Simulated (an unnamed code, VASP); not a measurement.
**One calculation of PtPb, two programs**

```
Pt Pb
1.0
     4.27815    0.00000    0.00000
    -2.13907    3.70498    0.00000
     0.00000    0.00000    5.49213
Pt Pb
2 2
Cartesian
  0.0000 2.4700 1.3730
  2.1391 1.2350 4.1191
  0.0000 0.0000 0.0000
  0.0000 0.0000 2.7461
```

Change from the starting cell: volume scaled by 1.02, PAW files.

Alike in both runs: task electric field gradients; functional LDA; k mesh 10 × 10 × 7; occupations fermi-dirac, width 0.05 eV; no spin polarisation.

|  | VASP | unnamed code |
| --- | --- | --- |
| version | VASP 6.6.1 | unnamed code |
| potentials or method | VASP PAW LDA potentials, release 64 (Pt_sv_GW, Pb_d) | PAW with the unnamed code's default frozen-core files, scalar-relativistic |
| plane-wave cutoff (eV) | 430 | 420 |
| valence electrons in the cell | 64 | 64 |

|  | VASP | unnamed code | unnamed code less VASP |
| --- | --- | --- | --- |
| size of Vzz on the site where it differs most (V/Å²) | 10.1 | 79.3 | +69.12 |

LDA's correlation is that of Perdew and Zunger in VASP and of Perdew and Wang (1992) in the unnamed code. One of these differences is far larger than is usual between the two programs; its cause wasn't traced.

Neither program's run includes spin-orbit coupling.

Cost of the runs:

|  | VASP | unnamed code |
| --- | --- | --- |
| wall time | not given | 13 s |
| run on | 1 core | 1 thread |
| processor | Intel Xeon Platinum 8375C (Ice Lake) | Arm Neoverse V1 |
| launch command | `mpirun -np 1 vasp_std > vasp.out` | `dft run input.yaml --threads 1 --pin off --max-ram 4096MiB --backend cpu --events-out ev --progress --plain --runs-dir out` |

Each time is that of a single run on a shared host, so it is rough. A time includes anything else that the run computed. The unnamed code was a development build.
